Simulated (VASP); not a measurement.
A run of VASP 6.6.1 is set up as follows.

The input INCAR:

```
PREC = Accurate
ENCUT = 400
EDIFF = 1E-8
ISMEAR = -1
SIGMA = 0.05
LREAL = False
LASPH = True
NELM = 120
ALGO = Normal
ISIF = 2
LWAVE = False
LCHARG = False
GGA = CA
LEFG = True
NBANDS = 12
GGA_COMPAT = False
```

File KPOINTS:

```
regular mesh
0
Gamma
  14 14 14
```

File POSCAR:

```
In
1.0
   -1.6261500000      1.6261500000      2.4986895000
    1.6261500000     -1.6261500000      2.4986895000
    1.6261500000      1.6261500000     -2.4986895000
In
1
Direct
    0.0000000000      0.0000000000      0.0000000000
```

Potentials or basis: VASP PAW LDA potentials, release 64 (In_d).

Launch:

```console
$ cat potpaw_LDA.64/In_d/POTCAR > POTCAR
$ mpirun -np 1 vasp_std > vasp.out
```

Problem. What does it give for the band gap on the k mesh?

Solution. Zero (an odd number of electrons rules out a gap without spin polarisation).

Problem. What does it give for the pressure?

Solution. -3.1 GPa.

Stress tensor (GPa, compression positive):
```
-3.14  0.00  0.00
 0.00 -3.14  0.00
 0.00  0.00 -2.92
```

Caveat: the cell differs from its parent crystal (zz strain of +1 %); the cell stands under tension; without QUAD_EFG the Cq values of the log hold for a quadrupole moment of 1 mb, not for the nuclei; spin-orbit coupling is left out, which moves the levels of the heavy elements.

Timing: the VASP run behind this took 27 s of wall time on one MPI rank of Intel Xeon (Emerald Rapids). The host was shared with other jobs, which can slow a run.
